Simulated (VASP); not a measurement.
# SnSe2 in VASP: a series of runs

SnSe2 is run at these levels: HSE06; tasks: single point.

All numbers are computed with VASP 6.6.1; they aren't measurements. Logs are shortened: lines on timing, memory, paths and dates and some standing lists are left out, and cuts for length are marked.

### 1 The cell of the first run

The cell holds a slab with vacuum, 3 atoms: a = 3.720 Å, b = 3.720 Å, c = 30.065 Å, α = 90.00°, β = 90.00°, γ = 120.00°.

### 2 Single point, HSE06 (strain -3.0%)

Contents of POSCAR:

```
SnSe2
1.0
    3.7201367107      0.0000000000      0.0000000000
   -1.8600683554      3.2217328970      0.0000000000
    0.0000000000      0.0000000000     30.0650267632
Sn Se
1 2
Direct
    0.0000000000      0.0000000000      0.2993511388
    0.3333333333      0.6666666667      0.3528865954
    0.6666666667      0.3333333333      0.2458156822
```

Contents of INCAR.step1:

```
SYSTEM = SnSe2
  PREC = Accurate
  ENCUT = 520
  EDIFF = 1E-5
  ISMEAR = 0
  SIGMA = 0.01
  LREAL = .False.
  LASPH = .True.
  NELM = 100
  ALGO = Normal
  ISIF = 2
  LWAVE = .True.
  LCHARG = .False.
  LDIPOL = .True.
  IDIPOL = 3
  DIPOL = 0.5 0.5 0.299
  NBANDS = 20
  GGA = PE
```

Contents of INCAR.step2:

```
SYSTEM = SnSe2
  PREC = Accurate
  ENCUT = 520
  EDIFF = 1E-6
  ISMEAR = 0
  SIGMA = 0.01
  LREAL = .False.
  LASPH = .True.
  NELM = 100
  ALGO = Normal
  ISIF = 2
  LWAVE = .False.
  LCHARG = .False.
  LDIPOL = .True.
  IDIPOL = 3
  DIPOL = 0.5 0.5 0.299
  GGA = PE
  LHFCALC = .True.
  HFSCREEN = 0.2079
  PRECFOCK = Normal
  NBANDS = 20
  ISTART = 1
```

Contents of KPOINTS:

```
regular mesh
0
Gamma
  6 6 1
  0 0 0
```

Potentials or basis: VASP PAW PBE potentials, release 64 (Sn_d, Se).

Run with:

```bash
cat potpaw_PBE.64/Sn_d/POTCAR potpaw_PBE.64/Se/POTCAR > POTCAR
cp INCAR.step1 INCAR
mpirun -np 1 vasp_std > vasp.out
cp INCAR.step2 INCAR
mpirun -np 1 vasp_std > vasp.out
```

OUTCAR:

```text
SYSTEM = SnSe2
   PREC = Accurate
   ENCUT = 520
   EDIFF = 1E-6
   ISMEAR = 0
   LREAL = .False.
   LASPH = .True.
   NELM = 100
   ISIF = 2
   GGA = PE
   LHFCALC = .True.
   HFSCREEN = 0.2079
   PRECFOCK = Normal
   ISTART = 1

 ion  position               nearest neighbor table
   1  0.000  0.000  0.299-   3 2.68   2 2.68   3 2.68   2 2.68   3 2.68   2 2.68
   2  0.333  0.667  0.353-   1 2.68   1 2.68   1 2.68
   3  0.667  0.333  0.246-   1 2.68   1 2.68   1 2.68

  LATTYP: Found a hexagonal cell.
 ALAT       =     3.7201367107
 C/A-ratio  =     8.0816994377

  Lattice vectors:

 A1 = (   3.7201367107,   0.0000000000,   0.0000000000)
 A2 = (  -1.8600683554,   3.2217328970,   0.0000000000)
 A3 = (   0.0000000000,   0.0000000000,  30.0650267632)

Analysis of symmetry for initial positions (statically):
=====================================================================
 Subroutine PRICEL returns:
 Original cell was already a primitive cell.

 Routine SETGRP: Setting up the symmetry group for a
 hexagonal supercell.

 Subroutine GETGRP returns: Found 12 space group operations
 (whereof  6 operations were pure point group operations)
 out of a pool of 24 trial point group operations.

The static configuration has the point symmetry C_3v.
 The point group associated with its full space group is D_3d.

Analysis of symmetry for dynamics (positions and initial velocities):
=====================================================================
 Subroutine PRICEL returns:
 Original cell was already a primitive cell.

 Routine SETGRP: Setting up the symmetry group for a
 hexagonal supercell.

 Subroutine GETGRP returns: Found 12 space group operations
 (whereof  6 operations were pure point group operations)
 out of a pool of 24 trial point group operations.

The dynamic configuration has the point symmetry C_3v.
 The point group associated with its full space group is D_3d.

 Subroutine INISYM returns: Found 12 space group operations
 (whereof  6 operations are pure point group operations),
 and found     1 'primitive' translations

----------------------------------------------------------------------------------------

                                     Primitive cell

  volume of cell :     360.3380

  direct lattice vectors                    reciprocal lattice vectors
     3.720136711  0.000000000  0.000000000     0.268807326  0.155195982  0.000000000
    -1.860068355  3.221732897  0.000000000     0.000000000  0.310391964  0.000000000
     0.000000000  0.000000000 30.065026763     0.000000000  0.000000000  0.033261238

  length of vectors
     3.720136711  3.720136711 30.065026763     0.310391964  0.310391964  0.033261238

  position of ions in fractional coordinates (direct lattice)
     0.000000000  0.000000000  0.299351139
     0.333333333  0.666666667  0.352886595
     0.666666667  0.333333333  0.245815682

  ion indices of the primitive-cell ions
   primitive index   ion index
                 1           1
                 2           2
                 3           3

----------------------------------------------------------------------------------------

 KPOINTS: regular mesh

Automatic generation of k-mesh.
 Grid dimensions read from file:
 generate k-points for:    6    6    1

 Generating k-lattice:

  Cartesian coordinates                     Fractional coordinates (reciprocal lattice)
     0.044801221  0.025865997  0.000000000     0.166666667  0.000000000  0.000000000
     0.000000000  0.051731994  0.000000000     0.000000000  0.166666667  0.000000000
     0.000000000  0.000000000  0.033261238     0.000000000  0.000000000  1.000000000

  Length of vectors
     0.051731994  0.051731994  0.033261238

  Shift w.r.t. Gamma in fractional coordinates (k-lattice)
     0.000000000  0.000000000  0.000000000

 Subroutine IBZKPT returns following result:
 ===========================================

 Found      7 irreducible k-points:

 Following reciprocal coordinates:
            Coordinates               Weight
  0.000000  0.000000  0.000000      1.000000
  0.166667  0.000000  0.000000      6.000000
  0.333333  0.000000  0.000000      6.000000
  0.500000  0.000000  0.000000      3.000000
  0.166667  0.166667  0.000000      6.000000
  0.333333  0.166667  0.000000     12.000000
  0.333333  0.333333  0.000000      2.000000
   k-points           NKPTS =      7   k-points in BZ     NKDIM =     36   number of bands    NBANDS=     20
   number of dos      NEDOS =    301   number of ions     NIONS =      3
   total plane-waves  NPLWV = 175616
   dimension x,y,z NGX =    28 NGY =   28 NGZ =  224
   dimension x,y,z NGXF=    56 NGYF=   56 NGZF=  448
   ions per type =               1   2
   NGX,Y,Z   is equivalent  to a cutoff of  12.51, 12.51, 12.39 a.u.
   NGXF,Y,Z  is equivalent  to a cutoff of  25.03, 25.03, 24.77 a.u.
 SYSTEM =  SnSe2
   PREC   = accura    normal or accurate (medium, high low for compatibility)
   ISTART =      1    job   : 0-new  1-cont  2-samecut
   ICHARG =      0    charge: 1-file 2-atom 10-const
   ISPIN  =      1    spin polarized calculation?
   LNONCOLLINEAR =      F non collinear calculations
   LSORBIT =      F    spin-orbit coupling
   LASPH  =      T    aspherical Exc in radial PAW
   ENCUT  =  520.0 eV  38.22 Ry    6.18 a.u.   6.92  6.92 55.90*2*pi/ulx,y,z
   NELM   =    100;   NELMIN=  2; NELMDL=  0     # of ELM steps
   EDIFF  = 0.1E-05   stopping-criterion for ELM
   LREAL  =      F    real-space projection
   EDIFFG = 0.1E-04   stopping-criterion for IOM
   NSW    =      0    number of steps for IOM
   IBRION =     -1    ionic relax: 0-MD 1-quasi-New 2-CG
   NFREE  =      0    steps in history (QN), initial steepest desc. (CG)
   ISIF   =      2    stress and relaxation
   ISYM   =      3    0-nonsym 1-usesym 2-fastsym
   POTIM  = 0.5000    time-step for ionic-motion
   TEBEG  =    0.0;   TEEND  =   0.0 temperature during run
   PSTRESS=    0.0 pullay stress
   NELECT =      26.0000    total number of electrons
   NUPDOWN=      -1.0000    fix difference up-down
   EMIN   =  10.00;   EMAX   =-10.00  energy-range for DOS
   EFERMI =   0.00;   METHOD = LEGACY
   ISMEAR =     0;   SIGMA  =   0.01  broadening in eV -4-tet -1-fermi 0-gaus
   EFERMI_NEDOS =   21; number of points for ismear=-14 and -15
   IALGO  =     38    algorithm
   IMIX   =      1    mixing-type and parameters
     AMIX     =   0.40;   BMIX     =  1.00
     AMIX_MAG =   1.60;   BMIX_MAG =  1.00
  volume/ion in A,a.u.               =     120.11       810.56
  Fermi-wavevector in a.u.,A,eV,Ry     =   0.681547  1.287937  6.319996  0.464507
  Thomas-Fermi vector in A             =   1.760362
   LORBIT       =      0    0 simple, 1 ext, 2 COOP (PROOUT), +10 PAW based schemes
   GGA     = PE    functional components
   LHFCALC =     T    Hartree Fock is set to
   PRECFOCK=normal    Normal, Fast or Accurate (Low or Medium for compatibility)
   ENCUT4O =  -1.0   cutoff for four orbital integrals eV
   NKREDX  =     1    reduce k-point grid by
   NKREDY  =     1    reduce k-point grid by
   NKREDZ  =     1    reduce k-point grid by
   AEXX    =    0.2500 exact exchange contribution
   HFSCREEN=    0.2079 screening length (either q_TF or 0.3 A-1)
   HFSCREENC=   0.2079 screening length for correlation (either q_TF or 0.3 A-1)
   ENCUTFOCK=  -1.0 apply spherical cutoff to Coloumb kernel
   IVDW    =     0    specifies the selected vdW correction
   LEPSILON=     F    determine dielectric tensor
   LRPA    =     F    only Hartree local field effects (RPA)
 non-spin polarized calculation
 Gauss-broadening in eV      SIGMA  =   0.01
  energy-cutoff  :      520.00
  volume of cell :      360.34
 maximum number of plane-waves:      9738
 NGX is ok and might be reduce to    28
  NGX = 24; NGY = 24; NGZ =180

 number of electron      25.9999997 magnetization

 dipolmoment           0.000000      0.000000     -0.000008 electrons x Angstroem

 Free energy of the ion-electron system (eV)
  ---------------------------------------------------
  ext. energy  EPLUGINS =         0.00000000
  ---------------------------------------------------
  free energy    TOTEN  =       -14.50601080 eV

  energy without entropy =      -14.50601080  energy(sigma->0) =      -14.50601080

 E-fermi :  -4.1107     XC(G=0):  -1.9294

 val. band max:       -4.1652121055   @ k =   0.1667   0.0000   0.0000
 cond. band min:      -2.7700318148   @ k =   0.5000   0.0000   0.0000
 fundamental gap:      1.3951802907
 Fermi energy:        -4.1107237494

 k-point     1 :       0.0000    0.0000    0.0000
  band No.  band energies     occupation
      1     -27.5257      2.00000
      2     -27.5257      2.00000
      3     -27.4546      2.00000
      4     -27.4479      2.00000
      5     -27.4479      2.00000
      6     -19.4715      2.00000
[... 12 lines left out ...]
     19       1.9680      0.00000
     20       2.2933      0.00000

 k-point     2 :       0.1667    0.0000    0.0000
  band No.  band energies     occupation
      1     -27.5408      2.00000
      2     -27.5143      2.00000
      3     -27.4572      2.00000
      4     -27.4460      2.00000
      5     -27.4443      2.00000
      6     -19.1507      2.00000
[... 12 lines left out ...]
     19       2.5679      0.00000
     20       2.8169      0.00000

 k-point     3 :       0.3333    0.0000    0.0000
  band No.  band energies     occupation
      1     -27.5754      2.00000
      2     -27.4992      2.00000
      3     -27.4721      2.00000
      4     -27.4342      2.00000
      5     -27.4227      2.00000
      6     -18.2977      2.00000
[... 12 lines left out ...]
     19       3.3795      0.00000
     20       3.7633      0.00000

 k-point     4 :       0.5000    0.0000    0.0000
  band No.  band energies     occupation
      1     -27.5937      2.00000
      2     -27.4959      2.00000
      3     -27.4787      2.00000
      4     -27.4238      2.00000
      5     -27.4117      2.00000
      6     -17.5730      2.00000
[... 12 lines left out ...]
     19       5.1028      0.00000
     20       5.1730      0.00000

 k-point     5 :       0.1667    0.1667    0.0000
  band No.  band energies     occupation
      1     -27.5586      2.00000
      2     -27.5096      2.00000
      3     -27.4634      2.00000
      4     -27.4464      2.00000
      5     -27.4256      2.00000
      6     -18.5563      2.00000
[... 12 lines left out ...]
     19       3.3245      0.00000
     20       3.5713      0.00000

 k-point     6 :       0.3333    0.1667    0.0000
  band No.  band energies     occupation
      1     -27.5755      2.00000
      2     -27.5117      2.00000
      3     -27.4684      2.00000
      4     -27.4355      2.00000
      5     -27.4134      2.00000
      6     -17.6562      2.00000
[... 12 lines left out ...]
     19       4.4637      0.00000
     20       4.8727      0.00000

 k-point     7 :       0.3333    0.3333    0.0000
  band No.  band energies     occupation
      1     -27.5461      2.00000
      2     -27.5461      2.00000
      3     -27.4493      2.00000
      4     -27.4493      2.00000
      5     -27.4145      2.00000
      6     -17.0972      2.00000
[... 12 lines left out ...]
     19       5.6133      0.00000
     20       5.6134      0.00000

------------------------ aborting loop because EDIFF is reached ----------------------------------------

 vacuum level on the upper side and lower side of the slab       (xc-potential included)         0.002         0.002

  FORCE on cell =-STRESS in cart. coord.  units (eV):
  Direction    XX          YY          ZZ          XY          YZ          ZX
  --------------------------------------------------------------------------------------
  -------------------------------------------------------------------------------------
  Total        1.7556350      1.7556350     -0.5558225     -0.0000000      0.0000000     -0.0000000
  in kB        7.8061122      7.8061122     -2.4713640     -0.0000000      0.0000000     -0.0000000
  external PRESSURE =       4.3802868 kB  Pullay stress =       0.0000000 kB

 VOLUME and BASIS-vectors are now :
 -----------------------------------------------------------------------------
  energy-cutoff  :      520.00
  volume of cell :      360.34
      direct lattice vectors                 reciprocal lattice vectors
     3.720136711  0.000000000  0.000000000     0.268807326  0.155195982  0.000000000
    -1.860068355  3.221732897  0.000000000     0.000000000  0.310391964  0.000000000
     0.000000000  0.000000000 30.065026763     0.000000000  0.000000000  0.033261238

 POSITION                                       TOTAL-FORCE (eV/Angst)
 -----------------------------------------------------------------------------------
      0.00000      0.00000      9.00000         0.000000      0.000000      0.000000
     -0.00000      2.14782     10.60954        -0.000000      0.000000     -0.161892
      1.86007      1.07391      7.39046         0.000000      0.000000      0.161892
 -----------------------------------------------------------------------------------
    total drift:                                0.000000     -0.000001     -0.000152

  FREE ENERGIE OF THE ION-ELECTRON SYSTEM (eV)
  ---------------------------------------------------
  free  energy   TOTEN  =       -14.5060108004 eV

  energy  without entropy=      -14.5060108004  energy(sigma->0) =      -14.50601080

 vacuum level on the upper side and lower side of the slab         2.135         2.135
```

Wall time 61 min (1 thread of Intel Xeon Platinum 8375C at 2.90GHz (Ice Lake), shared host); peak memory 0.66 GiB.

What came out:

```yaml
Free_energy: -14.5060 eV
Largest_force: 0.162 eV/Å
Band_gap_on_the_k_mesh: 1.40 eV (least direct gap 1.85 eV)
```

Forces in eV/Å, atoms in the order of the input:
```
Sn   0.000  0.000  0.000
Se   0.000  0.000 -0.162
Se   0.000  0.000  0.162
```

Caveat: the cell differs from its parent crystal (strain -3.0%); the PAW data sets were made with another functional, which shifts forces and pressure a little; spin-orbit coupling is left out, which moves the levels of the heavy elements.

### 3 Single point, HSE06

This run uses another cell than the first one.

Contents of POSCAR:

```
SnSe2
1.0
    3.8351924853      0.0000000000      0.0000000000
   -1.9175962427      3.3213741206      0.0000000000
    0.0000000000      0.0000000000     30.0650267632
Sn Se
1 2
Direct
    0.0000000000      0.0000000000      0.2993511388
    0.3333333333      0.6666666667      0.3516920290
    0.6666666667      0.3333333333      0.2470102487
```

Contents of INCAR.step1:

```
  PREC = Accurate
  ENCUT = 520
  EDIFF = 1E-5
  ISMEAR = 0
  SIGMA = 0.01
  LREAL = False
  LASPH = True
  NELM = 100
  ALGO = Normal
  ISIF = 2
  LWAVE = True
  LDIPOL = True
  IDIPOL = 3
  DIPOL = 0.5 0.5 0.299
  GGA = PE
  NBANDS = 20
```

Contents of INCAR.step2:

```
  PREC = Accurate
  ENCUT = 520
  EDIFF = 1E-6
  ISMEAR = 0
  SIGMA = 0.01
  LREAL = False
  LASPH = True
  NELM = 100
  ALGO = Normal
  ISIF = 2
  LWAVE = False
  LCHARG = True
  LDIPOL = True
  IDIPOL = 3
  DIPOL = 0.5 0.5 0.299
  GGA = PE
  LHFCALC = True
  HFSCREEN = 0.2079
  PRECFOCK = Normal
  LELF = True
  LVHAR = True
  LVACPOTAV = True
  ISTART = 1
  NBANDS = 20
```

Contents of KPOINTS:

```
regular mesh
0
Gamma
  6 6 1
```

Potentials or basis: VASP PAW PBE potentials, release 64 (Sn_d, Se).

Run with:

```bash
cat potpaw_PBE.64/Sn_d/POTCAR potpaw_PBE.64/Se/POTCAR > POTCAR
cp INCAR.step1 INCAR
mpirun -np 1 vasp_std > vasp.out
cp INCAR.step2 INCAR
mpirun -np 1 vasp_std > vasp.out
```

It took 49 min on 1 thread of Oxide Virtual Turin-like, shared host; peak memory 0.63 GiB.

It converged, with:

```yaml
Free_energy: -14.5579 eV
Largest_force: 0.177 eV/Å
Band_gap_on_the_k_mesh: 1.51 eV (least direct gap 1.85 eV)
Ionisation_potential_of_the_upper_face: 6.59 eV
```

Forces in eV/Å, atoms in the order of the input:
```
Sn   0.000  0.000  0.000
Se   0.000  0.000 -0.177
Se   0.000  0.000  0.177
```

Levels at points of the mesh, in eV from the valence-band top:
```csv
k point,band 10,band 11,band 12,band 13,band 14,band 15,band 16,band 17
"(0.00, 0.00, 0.00)",-0.55,-0.55,-0.09,-0.09,2.38,3.91,5.55,5.55
"(0.50, 0.00, 0.00)",-2.48,-2.46,-0.76,-0.35,1.51,5.00,6.45,6.52
```

Caveat: the PAW data sets were made with another functional, which shifts forces and pressure a little; spin-orbit coupling is left out, which moves the levels of the heavy elements.
